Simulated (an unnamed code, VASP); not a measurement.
**SiGe in VASP and in the unnamed code**

The input POSCAR:

```
SiGe
1.0
    4.0144175398      0.0000000000      0.0000000000
   -2.0072087699      3.4765875709      0.0000000000
    0.0000000000      0.0000000000      6.1047229145
Si Ge
2 2
Direct
    0.6666666667      0.3333333333      0.8744661518
    0.3333333333      0.6666666667      0.3744661518
    0.6666666667      0.3333333333      0.5005328482
    0.3333333333      0.6666666667      0.0005328482
```

INCAR.step1

```
ALGO     = Normal         # electronic algorithm
EDIFF    = 1E-4           # SCF threshold, eV
ENCUT    = 520            # plane-wave cutoff, eV
GGA      = PE             # functional
ISMEAR   = 0              # smearing method
LASPH    = True           # aspherical terms in the spheres
LCHARG   = False          # write CHGCAR
LREAL    = False          # projectors in reciprocal space
LWAVE    = True           # write WAVECAR
NBANDS   = 26             # bands
NELM     = 80             # most SCF steps
PREC     = Accurate       # precision mode
SIGMA    = 0.05           # smearing width, eV
```

Contents of INCAR.step2:

```
ALGO     = Normal         # electronic algorithm
EDIFF    = 1E-6           # SCF threshold, eV
ENCUT    = 520            # plane-wave cutoff, eV
ISIF     = 2              # what is computed and relaxed
ISMEAR   = 0              # smearing method
ISTART   = 1            
LASPH    = True           # aspherical terms in the spheres
LCHARG   = False          # write CHGCAR
LMIXTAU  = True         
LREAL    = False          # projectors in reciprocal space
LWAVE    = False          # write WAVECAR
METAGGA  = R2SCAN         # meta-GGA
NBANDS   = 26             # bands
NELM     = 80             # most SCF steps
PREC     = Accurate       # precision mode
SIGMA    = 0.05           # smearing width, eV
```

The input KPOINTS:

```
k-points
0
Gamma
  12 12 6
```

Input for the unnamed code:

```yaml
crystal:
  lattice:
    - [4.0144175398, 0.0, 0.0]
    - [-2.0072087699, 3.4765875709, 0.0]
    - [0.0, 0.0, 6.1047229145]
  atoms:
    - { symbol: Si, position: [0.6666666667, 0.3333333333, 0.8744661518] }
    - { symbol: Si, position: [0.3333333333, 0.6666666667, 0.3744661518] }
    - { symbol: Ge, position: [0.6666666667, 0.3333333333, 0.5005328482] }
    - { symbol: Ge, position: [0.3333333333, 0.6666666667, 0.0005328482] }
basis:
  ecutwfc: 500
kpoints:
  mp_grid: { grid: [12, 12, 6] }
hamiltonian:
  xc: r2scan
scf:
  occupations: { method: gaussian, width: 0.05 }
output:
  forces: true
  stress: true
  eigenvalues: true
```

Alike in both runs: task single point; functional r2SCAN; k mesh 12 × 12 × 6; occupations gaussian, width 0.05 eV; no spin polarisation.

|  | VASP | unnamed code |
| --- | --- | --- |
| version | VASP 6.6.1 | unnamed code |
| potentials or method | VASP PAW PBE potentials, release 64 (Si, Ge_d) | scalar-relativistic, plane waves, PAW |
| plane-wave cutoff (eV) | 520 | 500 |
| valence electrons in the cell | 36 | 36 |

```tsv
	VASP	unnamed code	unnamed code less VASP
gap on the k mesh at the Fermi level (eV)	none	none	-
pressure (GPa)	1.1	1.1	+0.05
traceless stress, the component that is largest in VASP (GPa)	13.49	13.48	-0.006
rms of the force components (eV/Å)	0.613	0.613	-0.0001
```

VASP's potentials were made for PBE, not for r2SCAN. Atom by atom the forces differ by 0.000 eV/Å (rms over components). A gap of «none» marks a metal or a gap that the smearing closes.

How long it took:

|  | VASP | unnamed code |
| --- | --- | --- |
| wall time | not given | 47 s |
| run on | 1 core | 1 thread |
| processor | AMD EPYC 9R45 (Zen 5) | Intel Xeon at 2.5 GHz (Skylake/Cascade Lake) |
| launch command | `mpirun -np 1 vasp_std > vasp.out` | `dft run input.yaml --threads 1 --pin off --max-ram 2560MiB --backend cpu --events-out ev --progress --plain --runs-dir out` |

Each time is that of a single run on a host shared with other jobs, which can slow it. A run may also have computed things that aren't shown. The unnamed code was a development build. These times show the scale of the cost.
